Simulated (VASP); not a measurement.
# HgTe (Cm) in VASP: single point with r2SCAN

Aim: the single point of HgTe with r2SCAN.

Program: VASP 6.6.1. These are calculated values, not measurements. Logs are shortened: lines on timing, memory, paths and dates and some standing lists are left out, and cuts for length are marked.

## Step 1: The cell of the first run

The structure is monoclinic, space group Cm (No. 8). The conventional cell has a = 6.860 Å, b = 5.800 Å, c = 3.315 Å, α = 90.00°, β = 115.02°, γ = 90.00°. Within 3.5 Å of Hg (site symmetry m) lie 3 Te at 2.67 to 3.08 Å and 2 Hg at 3.31 Å. Within 3.5 Å of Te (site symmetry m) lie 3 Hg at 2.67 to 3.08 Å and 2 Te at 3.31 Å.

## Step 2: Single point, r2SCAN (strained and its atoms moved)

Contents of POSCAR:

```
HgTe
1.0
   -3.1673381147      2.9002363688      1.7618774626
    3.0594581309     -2.9002363688      1.5511826470
    3.1673381147      2.9002363688     -1.7618774626
Hg Te
1 1
Direct
    0.2353279105      0.6949785215      0.4596506111
    0.0146720895      0.0550214785      0.0403493889
```

Contents of INCAR.step1:

```
PREC = Accurate
ENCUT = 520
ISMEAR = 0
SIGMA = 0.1
LREAL = F
LASPH = T
NELM = 60
NBANDS = 16
GGA = PE
ALGO = Normal
EDIFF = 1E-4
LWAVE = T
LCHARG = F
LUSENCCL = F
```

Contents of INCAR.step2:

```
PREC = Accurate
ENCUT = 520
EDIFF = 1E-7
ISMEAR = 0
SIGMA = 0.1
LREAL = F
LASPH = T
NELM = 60
ALGO = Normal
ISIF = 2
LWAVE = F
LCHARG = T
METAGGA = R2SCAN
LMIXTAU = T
LELF = T
LVHAR = T
NBANDS = 16
ISTART = 1
LUSENCCL = F
```

Contents of KPOINTS:

```
regular mesh
0
Gamma
  14 14 14
```

Potentials or basis: VASP PAW PBE potentials, release 64 (Hg, Te).

Command:

```bash
$ cat potpaw_PBE.64/Hg/POTCAR potpaw_PBE.64/Te/POTCAR > POTCAR
$ cp INCAR.step1 INCAR
$ mpirun -np 1 vasp_std > vasp.out
$ cp INCAR.step2 INCAR
$ mpirun -np 1 vasp_std > vasp.out
```

OUTCAR:

```text
PREC = Accurate
   ENCUT = 520
   EDIFF = 1E-7
   ISMEAR = 0
   LREAL = F
   LASPH = T
   NELM = 60
   ISIF = 2
   METAGGA = R2SCAN
   ISTART = 1

 ion  position               nearest neighbor table
   1  0.235  0.695  0.460-   2 2.67   2 3.08   2 3.08   2 3.74
   2  0.015  0.055  0.040-   1 2.67   1 3.08   1 3.08   1 3.74

  LATTYP: Found a base centered monoclinic cell.
 ALAT       =     6.8604523638
 B/A-ratio  =     0.8454942080
 C/A-ratio  =     0.4831774735
 COS(beta)  =    -0.4229434037

  Lattice vectors:

 A1 = (  -3.0594581309,   2.9002363688,  -1.5511826470)
 A2 = (  -3.0594581309,  -2.9002363688,  -1.5511826470)
 A3 = (  -0.1078799838,   0.0000000000,   3.3130601096)

Analysis of symmetry for initial positions (statically):
=====================================================================
 Subroutine PRICEL returns:
 Original cell was already a primitive cell.

 Routine SETGRP: Setting up the symmetry group for a
 base centered monoclinic supercell.

 Subroutine GETGRP returns: Found  2 space group operations
 (whereof  2 operations were pure point group operations)
 out of a pool of  4 trial point group operations.

The static configuration has the point symmetry C_1h.

Analysis of symmetry for dynamics (positions and initial velocities):
=====================================================================
 Subroutine PRICEL returns:
 Original cell was already a primitive cell.

 Routine SETGRP: Setting up the symmetry group for a
 base centered monoclinic supercell.

 Subroutine GETGRP returns: Found  2 space group operations
 (whereof  2 operations were pure point group operations)
 out of a pool of  4 trial point group operations.

The dynamic configuration has the point symmetry C_1h.

 Subroutine INISYM returns: Found  2 space group operations
 (whereof  2 operations are pure point group operations),
 and found     1 'primitive' translations

----------------------------------------------------------------------------------------

                                     Primitive cell

  volume of cell :      59.7652

  direct lattice vectors                    reciprocal lattice vectors
    -3.167338115  2.900236369  1.761877463     0.010224419  0.172399741  0.302168683
     3.059458131 -2.900236369  1.551182647     0.170997788  0.000000000  0.307403791
     3.167338115  2.900236369 -1.761877463     0.160773369  0.172399741  0.005235108

  length of vectors
     4.641940749  4.491973136  4.641940749     0.348040404  0.351763180  0.235790486

  position of ions in fractional coordinates (direct lattice)
     0.235327910  0.694978521  0.459650611
     0.014672090  0.055021479  0.040349389

  ion indices of the primitive-cell ions
   primitive index   ion index
                 1           1
                 2           2

----------------------------------------------------------------------------------------

 KPOINTS: regular mesh

Automatic generation of k-mesh.
 Grid dimensions read from file:
 generate k-points for:   14   14   14

 Generating k-lattice:

  Cartesian coordinates                     Fractional coordinates (reciprocal lattice)
     0.000730316  0.012314267  0.021583477     0.071428571 -0.000000000  0.000000000
     0.012214128  0.000000000  0.021957414     0.000000000  0.071428571  0.000000000
     0.011483812  0.012314267  0.000373936    -0.000000000  0.000000000  0.071428571

  Length of vectors
     0.024860029  0.025125941  0.016842178

  Shift w.r.t. Gamma in fractional coordinates (k-lattice)
     0.000000000  0.000000000  0.000000000

 Subroutine IBZKPT returns following result:
 ===========================================

 Found    744 irreducible k-points:

 Following reciprocal coordinates:
            Coordinates               Weight
  0.000000  0.000000  0.000000      1.000000
  0.071429  0.000000  0.000000      4.000000
  0.142857  0.000000  0.000000      4.000000
  0.214286  0.000000  0.000000      4.000000
  0.285714  0.000000  0.000000      4.000000
  0.357143  0.000000  0.000000      4.000000
[... 16 lines left out ...]
  0.000000  0.142857  0.000000      2.000000
  0.071429  0.142857  0.000000      4.000000
 [... further k-points ...]
   k-points           NKPTS =    744   k-points in BZ     NKDIM =    744   number of bands    NBANDS=     16
   number of dos      NEDOS =    301   number of ions     NIONS =      2
   total plane-waves  NPLWV =  46656
   dimension x,y,z NGX =    36 NGY =   36 NGZ =   36
   dimension x,y,z NGXF=    72 NGYF=   72 NGZF=   72
   ions per type =               1   1
   NGX,Y,Z   is equivalent  to a cutoff of  12.89, 13.32, 12.89 a.u.
   NGXF,Y,Z  is equivalent  to a cutoff of  25.79, 26.65, 25.79 a.u.
 SYSTEM =  unknown system
   PREC   = accura    normal or accurate (medium, high low for compatibility)
   ISTART =      1    job   : 0-new  1-cont  2-samecut
   ICHARG =      0    charge: 1-file 2-atom 10-const
   ISPIN  =      1    spin polarized calculation?
   LNONCOLLINEAR =      F non collinear calculations
   LSORBIT =      F    spin-orbit coupling
   LASPH  =      T    aspherical Exc in radial PAW
   ENCUT  =  520.0 eV  38.22 Ry    6.18 a.u.   8.63  8.35  8.63*2*pi/ulx,y,z
   NELM   =     60;   NELMIN=  2; NELMDL=  0     # of ELM steps
   EDIFF  = 0.1E-06   stopping-criterion for ELM
   LREAL  =      F    real-space projection
   EDIFFG = 0.1E-05   stopping-criterion for IOM
   NSW    =      0    number of steps for IOM
   IBRION =     -1    ionic relax: 0-MD 1-quasi-New 2-CG
   NFREE  =      0    steps in history (QN), initial steepest desc. (CG)
   ISIF   =      2    stress and relaxation
   ISYM   =      2    0-nonsym 1-usesym 2-fastsym
   POTIM  = 0.5000    time-step for ionic-motion
   TEBEG  =    0.0;   TEEND  =   0.0 temperature during run
   PSTRESS=    0.0 pullay stress
   NELECT =      18.0000    total number of electrons
   NUPDOWN=      -1.0000    fix difference up-down
   EMIN   =  10.00;   EMAX   =-10.00  energy-range for DOS
   EFERMI =   0.00;   METHOD = LEGACY
   ISMEAR =     0;   SIGMA  =   0.10  broadening in eV -4-tet -1-fermi 0-gaus
   EFERMI_NEDOS =   21; number of points for ismear=-14 and -15
   IALGO  =     38    algorithm
   IMIX   =      4    mixing-type and parameters
     AMIX     =   0.40;   BMIX     =  1.00
     AMIX_MAG =   1.60;   BMIX_MAG =  1.00
  volume/ion in A,a.u.               =      29.88       201.66
  Fermi-wavevector in a.u.,A,eV,Ry     =   1.097361  2.073711 16.384147  1.204201
  Thomas-Fermi vector in A             =   2.233719
   LORBIT       =      0    0 simple, 1 ext, 2 COOP (PROOUT), +10 PAW based schemes
   METAGGA = R2SCAN    functional components
   LHFCALC =     F    Hartree Fock is set to
   AEXX    =    0.0000 exact exchange contribution
   IVDW    =     0    specifies the selected vdW correction
   LEPSILON=     F    determine dielectric tensor
   LRPA    =     F    only Hartree local field effects (RPA)
 non-spin polarized calculation
 Gauss-broadening in eV      SIGMA  =   0.10
  energy-cutoff  :      520.00
  volume of cell :       59.77
 maximum number of plane-waves:      1633
   NGX = 17   NGY = 17   NGZ = 17

 number of electron      17.9999999 magnetization

 Free energy of the ion-electron system (eV)
  ---------------------------------------------------
  ext. energy  EPLUGINS =         0.00000000
  ---------------------------------------------------
  free energy    TOTEN  =       -74.48652985 eV

  energy without entropy =      -74.48085930  energy(sigma->0) =      -74.48369458

 E-fermi :   4.3487     XC(G=0): -10.1308

 val. band max:        4.3476575096   @ k =   0.3571  -0.2143   0.1429
 cond. band min:       4.3552210714   @ k =   0.5000  -0.4286   0.1429
 fundamental gap:      0.0075635618
 Fermi energy:         4.3487412385

 k-point     1 :       0.0000    0.0000    0.0000
  band No.  band energies     occupation
      1      -8.8635      2.00000
      2      -3.6097      2.00000
      3      -3.3958      2.00000
      4      -3.3574      2.00000
      5      -2.8687      2.00000
      6      -2.7911      2.00000
[... 8 lines left out ...]
     15      13.8718      0.00000
     16      15.1835      0.00000

 k-point     2 :       0.0714    0.0000    0.0000
  band No.  band energies     occupation
      1      -8.7929      2.00000
      2      -3.5673      2.00000
      3      -3.4004      2.00000
      4      -3.3290      2.00000
      5      -2.8955      2.00000
      6      -2.8172      2.00000
[... 8 lines left out ...]
     15      13.5893      0.00000
     16      14.7480      0.00000

 k-point     3 :       0.1429    0.0000    0.0000
  band No.  band energies     occupation
      1      -8.5868      2.00000
      2      -3.4898      2.00000
      3      -3.3491      2.00000
      4      -3.2711      2.00000
      5      -2.9721      2.00000
      6      -2.8826      2.00000
[... 8 lines left out ...]
     15      13.9476      0.00000
     16      14.4971      0.00000

 k-point     4 :       0.2143    0.0000    0.0000
  band No.  band energies     occupation
      1      -8.2639      2.00000
      2      -3.4535      2.00000
      3      -3.2575      2.00000
      4      -3.1370      2.00000
      5      -3.0765      2.00000
      6      -2.9542      2.00000
[... 8 lines left out ...]
     15      13.3531      0.00000
     16      14.1798      0.00000
[... 324 lines left out ...]
 k-point    22 :      -0.0714    0.0714    0.0000
  band No.  band energies     occupation
      1      -8.8410      2.00000
      2      -3.6124      2.00000
      3      -3.4169      2.00000
      4      -3.3356      2.00000
      5      -2.8683      2.00000
      6      -2.7899      2.00000
[... 8 lines left out ...]
     15      14.1733      0.00000
     16      15.3022      0.00000

 k-point    23 :       0.0000    0.1429    0.0000
  band No.  band energies     occupation
      1      -8.5787      2.00000
      2      -3.4994      2.00000
      3      -3.3174      2.00000
      4      -3.2962      2.00000
      5      -2.9625      2.00000
      6      -2.8975      2.00000
[... 8 lines left out ...]
     15      13.8316      0.00000
     16      14.9120      0.00000

 k-point    24 :       0.0714    0.1429    0.0000
  band No.  band energies     occupation
      1      -8.2883      2.00000
      2      -3.4680      2.00000
      3      -3.2543      2.00000
      4      -3.1306      2.00000
      5      -3.0488      2.00000
      6      -2.9959      2.00000
[... 8 lines left out ...]
     15      12.8827      0.00000
     16      14.9030      0.00000

 [... further k-points ...]
[... 5 lines left out ...]
  --------------------------------------------------------------------------------------
  -------------------------------------------------------------------------------------
  Total        2.6454777     -0.6353312     -0.2618508      0.0000000     -0.0000000      0.7960318
  in kB       70.9195700    -17.0318647     -7.0196567      0.0000000     -0.0000000     21.3399007
  external PRESSURE =      15.6226829 kB  Pullay stress =       0.0000000 kB

 VOLUME and BASIS-vectors are now :
 -----------------------------------------------------------------------------
  energy-cutoff  :      520.00
  volume of cell :       59.77
      direct lattice vectors                 reciprocal lattice vectors
    -3.167338115  2.900236369  1.761877463     0.010224419  0.172399741  0.302168683
     3.059458131 -2.900236369  1.551182647     0.170997788  0.000000000  0.307403791
     3.167338115  2.900236369 -1.761877463     0.160773369  0.172399741  0.005235108

 POSITION                                       TOTAL-FORCE (eV/Angst)
 -----------------------------------------------------------------------------------
      2.83676      0.00000      0.68281         1.303203     -0.000000      0.385275
      0.24966     -0.00000      0.04011        -1.303203      0.000000     -0.385275
 -----------------------------------------------------------------------------------
    total drift:                               -0.000199     -0.000000      0.000742

  FREE ENERGIE OF THE ION-ELECTRON SYSTEM (eV)
  ---------------------------------------------------
  free  energy   TOTEN  =       -74.4865298496 eV

  energy  without entropy=      -74.4808593021  energy(sigma->0) =      -74.48369458
```

It took 15 min on 1 × NVIDIA H100 80GB with 1 thread of AMD EPYC 7R13 (Zen 3), shared host; peak memory 1.9 GiB.

Results:

```
Free energy            : -74.4865 eV
Pressure               : 1.6 GPa
Largest force          : 1.359 eV/Å
Band gap on the k mesh : zero (band 9 reaches 5.92 eV, above the bottom of band 10 at 2.60 eV)
```

Forces in eV/Å, atoms in the order of the input:
```
Hg   1.303  0.000  0.385
Te  -1.303  0.000 -0.385
```

Caveat: the cell differs from its parent crystal (strained and its atoms moved); the PAW data sets were made with another functional, which shifts forces and pressure a little; spin-orbit coupling is left out, which moves the levels of the heavy elements.
